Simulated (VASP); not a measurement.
A run of VASP 6.6.1 is set up as follows.

The input INCAR:

```
SYSTEM = W3O8
  ALGO = Normal
  EDIFF = 1E-6
  ENCUT = 520
  GGA = PE
  GGA_COMPAT = .False.
  ISIF = 2
  ISMEAR = -1
  ISYM = 0
  LASPH = .True.
  LCHARG = .False.
  LREAL = .False.
  LWAVE = .False.
  NBANDS = 107
  NELM = 120
  PREC = Accurate
  SIGMA = 0.05
```

File KPOINTS:

```
Automatic mesh
0
Gamma
  1 1 1
  0.25 0.25 0.25
```

The input POSCAR:

```
W3O8
1.0
    6.3824820000     -0.0835640000      0.0238390000
   -0.0835640000      6.6381400000     -0.0628790000
    0.0238390000     -0.0628790000      6.7928060000
W O
6 16
Direct
    0.3438394270      0.2634513772      0.7928645056
    0.6093828051      0.5285817312      0.1916867071
    0.8611436036      0.2370779299      0.5900679956
    0.5873437036      0.7645672198      0.7050916125
    0.2415687033      0.1830811569      0.2906201360
    0.0514191633      0.5934867784      0.9341518179
    0.5650910348      0.7031898759      0.4565208650
    0.3961894407      0.9812742907      0.7180767103
    0.7964009270     -0.0121278914      0.6689023665
   -0.0028826966      0.7467546775      0.1342576114
    0.4625757678      0.0663292059      0.3436898346
    0.3253407494      0.4603888197      0.2311529272
    0.2411949233      0.1207701888      0.0253694957
    0.5952659418      0.3226561113      0.6478575641
   -0.0144155095      0.0755603255      0.3676686496
    0.8328370799      0.6302246491      0.7472805631
    0.5719426583      0.3225373867     -0.0010573999
    0.8090579028      0.4119614044      0.3561660071
    0.6039664150      0.7528011527      0.0465750720
    0.1894053877      0.3234498653      0.5528875650
    0.3257149872      0.5902250345      0.8072705212
    1.0014918381      0.3178888323      0.8504732754
```

Potentials or basis: VASP PAW PBE potentials, release 64 (W_sv, O).

Launch:

```console
$ cat potpaw_PBE.64/W_sv/POTCAR potpaw_PBE.64/O/POTCAR > POTCAR
$ mpirun -np 1 vasp_std > vasp.out
```

Estimate the pressure.

7.4 GPa.

What does it give for the largest force?

3.225 eV/Å.

Stress tensor (GPa, compression positive):
```
 6.59 -1.27 -2.45
-1.27  6.91 -0.34
-2.45 -0.34  8.78
```

Caveat: the k points lie up to 0.98 Å⁻¹ apart, too coarse for converged energies, forces and pressures; the atoms stand as in a frame of molecular dynamics.

The PBE single point behind this (22 atoms in its input) took 2.5 min of wall time on one MPI rank of Intel Xeon 8481C. The host was shared with other jobs, which can slow a run.
